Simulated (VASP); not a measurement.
# Th2Te (Fm-3m) in VASP: single point with PBEsol

Aim: the single point of Th2Te with PBEsol.

Program: VASP 6.6.1. These are calculated values, not measurements. Logs are shortened: lines on timing, memory, paths and dates and some standing lists are left out, and cuts for length are marked.

## Step 1: The cell of the first run

The structure is cubic, space group Fm-3m (No. 225). The conventional cell has a = 7.377 Å, b = 7.377 Å, c = 7.377 Å, α = 90.00°, β = 90.00°, γ = 90.00°. Th (site symmetry -43m) has 4 Te at 3.19 Å and 6 Th at 3.69 Å within 4.2 Å. Within 4.2 Å of Te (site symmetry m-3m) lie 8 Th at 3.19 Å.

## Step 2: Single point, PBEsol

INCAR reads:

```
SYSTEM = Th2Te
PREC = Accurate
ENCUT = 520
EDIFF = 1E-7
ISMEAR = 0
SIGMA = 0.05
LREAL = .False.
LASPH = .True.
NELM = 100
ALGO = Normal
ISIF = 2
LWAVE = .False.
LCHARG = .False.
GGA = PS
NBANDS = 22
```

KPOINTS reads:

```
Automatic mesh
0
Gamma
  4 4 4
  0 0 0
```

POSCAR reads:

```
Th2Te
1.0
    0.0000000000      3.6887410358      3.6887410358
    3.6887410358      0.0000000000      3.6887410358
    3.6887410358      3.6887410358      0.0000000000
Th Te
2 1
Direct
    0.2500000000      0.2500000000      0.2500000000
    0.7500000000      0.7500000000      0.7500000000
    0.0000000000      0.0000000000      0.0000000000
```

Potentials or basis: VASP PAW PBE potentials, release 64 (Th, Te).

Run with:

```bash
$ cat potpaw_PBE.64/Th/POTCAR potpaw_PBE.64/Te/POTCAR > POTCAR
$ mpirun -np 1 vasp_std > vasp.out
```

OUTCAR:

```text
SYSTEM = Th2Te
   PREC = Accurate
   ENCUT = 520
   EDIFF = 1E-7
   ISMEAR = 0
   LREAL = .False.
   LASPH = .True.
   NELM = 100
   ISIF = 2
   GGA = PS

 ion  position               nearest neighbor table
   1  0.250  0.250  0.250-   3 3.19   3 3.19   3 3.19   3 3.19   2 3.69   2 3.69   2 3.69   2 3.69
                             2 3.69   2 3.69
   2  0.750  0.750  0.750-   3 3.19   3 3.19   3 3.19   3 3.19   1 3.69   1 3.69   1 3.69   1 3.69
                             1 3.69   1 3.69
   3  0.000  0.000  0.000-   2 3.19   2 3.19   1 3.19   2 3.19   1 3.19   1 3.19   2 3.19   1 3.19

  LATTYP: Found a face centered cubic cell.
 ALAT       =     7.3774820716

  Lattice vectors:

 A1 = (   0.0000000000,   3.6887410358,   3.6887410358)
 A2 = (   3.6887410358,   0.0000000000,   3.6887410358)
 A3 = (   3.6887410358,   3.6887410358,   0.0000000000)

Analysis of symmetry for initial positions (statically):
=====================================================================
 Subroutine PRICEL returns:
 Original cell was already a primitive cell.

 Routine SETGRP: Setting up the symmetry group for a
 face centered cubic supercell.

 Subroutine GETGRP returns: Found 48 space group operations
 (whereof 48 operations were pure point group operations)
 out of a pool of 48 trial point group operations.

The static configuration has the point symmetry O_h .

Analysis of symmetry for dynamics (positions and initial velocities):
=====================================================================
 Subroutine PRICEL returns:
 Original cell was already a primitive cell.

 Routine SETGRP: Setting up the symmetry group for a
 face centered cubic supercell.

 Subroutine GETGRP returns: Found 48 space group operations
 (whereof 48 operations were pure point group operations)
 out of a pool of 48 trial point group operations.

The dynamic configuration has the point symmetry O_h .

 Subroutine INISYM returns: Found 48 space group operations
 (whereof 48 operations are pure point group operations),
 and found     1 'primitive' translations

----------------------------------------------------------------------------------------

                                     Primitive cell

  volume of cell :     100.3840

  direct lattice vectors                    reciprocal lattice vectors
     0.000000000  3.688741036  3.688741036    -0.135547602  0.135547602  0.135547602
     3.688741036  0.000000000  3.688741036     0.135547602 -0.135547602  0.135547602
     3.688741036  3.688741036  0.000000000     0.135547602  0.135547602 -0.135547602

  length of vectors
     5.216667601  5.216667601  5.216667601     0.234775333  0.234775333  0.234775333

  position of ions in fractional coordinates (direct lattice)
     0.250000000  0.250000000  0.250000000
     0.750000000  0.750000000  0.750000000
     0.000000000  0.000000000  0.000000000

  ion indices of the primitive-cell ions
   primitive index   ion index
                 1           1
                 2           2
                 3           3

----------------------------------------------------------------------------------------

 KPOINTS: Automatic mesh

Automatic generation of k-mesh.
 Grid dimensions read from file:
 generate k-points for:    4    4    4

 Generating k-lattice:

  Cartesian coordinates                     Fractional coordinates (reciprocal lattice)
    -0.033886900  0.033886900  0.033886900     0.250000000  0.000000000  0.000000000
     0.033886900 -0.033886900  0.033886900     0.000000000  0.250000000  0.000000000
     0.033886900  0.033886900 -0.033886900     0.000000000  0.000000000  0.250000000

  Length of vectors
     0.058693833  0.058693833  0.058693833

  Shift w.r.t. Gamma in fractional coordinates (k-lattice)
     0.000000000  0.000000000  0.000000000

 Subroutine IBZKPT returns following result:
 ===========================================

 Found      8 irreducible k-points:

 Following reciprocal coordinates:
            Coordinates               Weight
  0.000000  0.000000  0.000000      1.000000
  0.250000  0.000000  0.000000      8.000000
  0.500000  0.000000  0.000000      4.000000
  0.250000  0.250000  0.000000      6.000000
  0.500000  0.250000  0.000000     24.000000
 -0.250000  0.250000  0.000000     12.000000
  0.500000  0.500000  0.000000      3.000000
 -0.250000  0.500000  0.250000      6.000000
   k-points           NKPTS =      8   k-points in BZ     NKDIM =      8   number of bands    NBANDS=     22
   number of dos      NEDOS =    301   number of ions     NIONS =      3
   total plane-waves  NPLWV =  64000
   dimension x,y,z NGX =    40 NGY =   40 NGZ =   40
   dimension x,y,z NGXF=    80 NGYF=   80 NGZF=   80
   ions per type =               2   1
   NGX,Y,Z   is equivalent  to a cutoff of  12.75, 12.75, 12.75 a.u.
   NGXF,Y,Z  is equivalent  to a cutoff of  25.49, 25.49, 25.49 a.u.
 SYSTEM =  Th2Te
   PREC   = accura    normal or accurate (medium, high low for compatibility)
   ISTART =      0    job   : 0-new  1-cont  2-samecut
   ICHARG =      2    charge: 1-file 2-atom 10-const
   ISPIN  =      1    spin polarized calculation?
   LNONCOLLINEAR =      F non collinear calculations
   LSORBIT =      F    spin-orbit coupling
   LASPH  =      T    aspherical Exc in radial PAW
   ENCUT  =  520.0 eV  38.22 Ry    6.18 a.u.   9.70  9.70  9.70*2*pi/ulx,y,z
   NELM   =    100;   NELMIN=  2; NELMDL= -5     # of ELM steps
   EDIFF  = 0.1E-06   stopping-criterion for ELM
   LREAL  =      F    real-space projection
   EDIFFG = 0.1E-05   stopping-criterion for IOM
   NSW    =      0    number of steps for IOM
   IBRION =     -1    ionic relax: 0-MD 1-quasi-New 2-CG
   NFREE  =      0    steps in history (QN), initial steepest desc. (CG)
   ISIF   =      2    stress and relaxation
   ISYM   =      2    0-nonsym 1-usesym 2-fastsym
   POTIM  = 0.5000    time-step for ionic-motion
   TEBEG  =    0.0;   TEEND  =   0.0 temperature during run
   PSTRESS=    0.0 pullay stress
   NELECT =      30.0000    total number of electrons
   NUPDOWN=      -1.0000    fix difference up-down
   EMIN   =  10.00;   EMAX   =-10.00  energy-range for DOS
   EFERMI =   0.00;   METHOD = LEGACY
   ISMEAR =     0;   SIGMA  =   0.05  broadening in eV -4-tet -1-fermi 0-gaus
   EFERMI_NEDOS =   21; number of points for ismear=-14 and -15
   IALGO  =     38    algorithm
   IMIX   =      4    mixing-type and parameters
     AMIX     =   0.40;   BMIX     =  1.00
     AMIX_MAG =   1.60;   BMIX_MAG =  1.00
  volume/ion in A,a.u.               =      33.46       225.81
  Fermi-wavevector in a.u.,A,eV,Ry     =   1.094529  2.068359 16.299680  1.197993
  Thomas-Fermi vector in A             =   2.230835
   LORBIT       =      0    0 simple, 1 ext, 2 COOP (PROOUT), +10 PAW based schemes
   GGA     = PS    functional components
   LHFCALC =     F    Hartree Fock is set to
   AEXX    =    0.0000 exact exchange contribution
   IVDW    =     0    specifies the selected vdW correction
   LEPSILON=     F    determine dielectric tensor
   LRPA    =     F    only Hartree local field effects (RPA)
 non-spin polarized calculation
 Gauss-broadening in eV      SIGMA  =   0.05
  energy-cutoff  :      520.00
  volume of cell :      100.38
 maximum number of plane-waves:      2733
 NGX is ok and might be reduce to    40
   NGX = 19   NGY = 19   NGZ = 19

 number of electron      30.0000000 magnetization

 Free energy of the ion-electron system (eV)
  ---------------------------------------------------
  ext. energy  EPLUGINS =         0.00000000
  ---------------------------------------------------
  free energy    TOTEN  =       -20.46866308 eV

  energy without entropy =      -20.46478216  energy(sigma->0) =      -20.46672262

 E-fermi :   7.2469     XC(G=0): -10.2666

 val. band max:        7.2174361294   @ k =   0.5000   0.0000   0.0000
 cond. band min:       7.2497773382   @ k =   0.2500   0.2500   0.0000
 fundamental gap:      0.0323412088
 Fermi energy:         7.2469390802

 k-point     1 :       0.0000    0.0000    0.0000
  band No.  band energies     occupation
      1     -32.7852      2.00000
      2     -32.6294      2.00000
      3     -10.9829      2.00000
      4     -10.9829      2.00000
      5     -10.9829      2.00000
      6     -10.2754      2.00000
[... 14 lines left out ...]
     21       8.8865      0.00000
     22       9.0046      0.00000

 k-point     2 :       0.2500    0.0000    0.0000
  band No.  band energies     occupation
      1     -32.7618      2.00000
      2     -32.6516      2.00000
      3     -10.9543      2.00000
      4     -10.8984      2.00000
      5     -10.8984      2.00000
      6     -10.5033      2.00000
[... 14 lines left out ...]
     21       8.7845      0.00000
     22       9.0161      0.00000

 k-point     3 :       0.5000    0.0000    0.0000
  band No.  band energies     occupation
      1     -32.7062      2.00000
      2     -32.7061      2.00000
      3     -10.9175      2.00000
      4     -10.7124      2.00000
      5     -10.6938      2.00000
      6     -10.6938      2.00000
[... 14 lines left out ...]
     21       8.8907      0.00000
     22       9.0708      0.00000

 k-point     4 :       0.2500    0.2500    0.0000
  band No.  band energies     occupation
      1     -32.7584      2.00000
      2     -32.6544      2.00000
      3     -11.0795      2.00000
      4     -11.0795      2.00000
      5     -10.9366      2.00000
      6     -10.5409      2.00000
[... 14 lines left out ...]
     21       8.8800      0.00000
     22       8.8875      0.00000

 k-point     5 :       0.5000    0.2500    0.0000
  band No.  band energies     occupation
      1     -32.7242      2.00000
      2     -32.6873      2.00000
      3     -11.2845      2.00000
      4     -11.0502      2.00000
      5     -11.0260      2.00000
      6     -10.3396      2.00000
[... 14 lines left out ...]
     21       8.7323      0.00000
     22       8.9116      0.00000

 k-point     6 :      -0.2500    0.2500    0.0000
  band No.  band energies     occupation
      1     -32.7320      2.00000
      2     -32.6800      2.00000
      3     -11.2320      2.00000
      4     -10.8580      2.00000
      5     -10.7468      2.00000
      6     -10.6480      2.00000
[... 14 lines left out ...]
     21       8.6710      0.00000
     22       8.8409      0.00000

 k-point     7 :       0.5000    0.5000    0.0000
  band No.  band energies     occupation
      1     -32.7314      2.00000
      2     -32.6792      2.00000
      3     -11.4838      2.00000
      4     -11.1714      2.00000
      5     -11.1714      2.00000
      6     -10.1460      2.00000
[... 14 lines left out ...]
     21       8.6494      0.00000
     22       8.6565      0.00000

 k-point     8 :      -0.2500    0.5000    0.2500
  band No.  band energies     occupation
      1     -32.7054      2.00000
      2     -32.7054      2.00000
      3     -11.4253      2.00000
      4     -11.2372      2.00000
      5     -10.6904      2.00000
      6     -10.6904      2.00000
[... 14 lines left out ...]
     21       8.7245      0.00000
     22       8.8680      0.00000

------------------------ aborting loop because EDIFF is reached ----------------------------------------

  FORCE on cell =-STRESS in cart. coord.  units (eV):
  Direction    XX          YY          ZZ          XY          YZ          ZX
  --------------------------------------------------------------------------------------
  -------------------------------------------------------------------------------------
  Total       -0.7046474     -0.7046474     -0.7046474      0.0000000      0.0000000      0.0000000
  in kB      -11.2465136    -11.2465136    -11.2465136      0.0000000      0.0000000      0.0000000
  external PRESSURE =     -11.2465136 kB  Pullay stress =       0.0000000 kB

 VOLUME and BASIS-vectors are now :
 -----------------------------------------------------------------------------
  energy-cutoff  :      520.00
  volume of cell :      100.38
      direct lattice vectors                 reciprocal lattice vectors
     0.000000000  3.688741036  3.688741036    -0.135547602  0.135547602  0.135547602
     3.688741036  0.000000000  3.688741036     0.135547602 -0.135547602  0.135547602
     3.688741036  3.688741036  0.000000000     0.135547602  0.135547602 -0.135547602

 POSITION                                       TOTAL-FORCE (eV/Angst)
 -----------------------------------------------------------------------------------
      1.84437      1.84437      1.84437         0.000000      0.000000     -0.000000
      5.53311      5.53311      5.53311        -0.000000      0.000000      0.000000
      0.00000      0.00000      0.00000        -0.000000     -0.000000      0.000000
 -----------------------------------------------------------------------------------
    total drift:                                0.000000     -0.000000      0.000000

  FREE ENERGIE OF THE ION-ELECTRON SYSTEM (eV)
  ---------------------------------------------------
  free  energy   TOTEN  =       -20.4686630805 eV

  energy  without entropy=      -20.4647821604  energy(sigma->0) =      -20.46672262
```

Run time: 17 s. Hardware: 1 thread of Intel Xeon 6975P-C (Granite Rapids), shared host; peak memory 0.24 GiB.

What came out:

```yaml
Free_energy: -20.4687 eV
Pressure: -1.1 GPa
Band_gap_on_the_k_mesh: zero (bands 15 and 16 overlap by 0.03 eV)
```

Levels at points of the mesh, in eV from the Fermi level:
```tsv
k point	band 12	band 13	band 14	band 15	band 16	band 17	band 18	band 19
(0.00, 0.00, 0.00)	-4.92	-1.74	-1.74	-1.65	1.57	1.57	1.57	1.64
(0.50, 0.00, 0.00)	-4.18	-0.37	-0.26	-0.26	-0.03	0.62	0.62	0.73
(0.50, 0.50, 0.00)	-3.46	-1.39	-1.25	-0.89	0.72	1.19	1.38	1.38
```

Caveat: the k points lie up to 0.37 Å⁻¹ apart; the PAW data sets were made with another functional, which shifts forces and pressure a little; spin-orbit coupling is left out, which moves the levels of the heavy elements.

The gap in the log of VASP goes by the Fermi energy; the results here count the filled bands.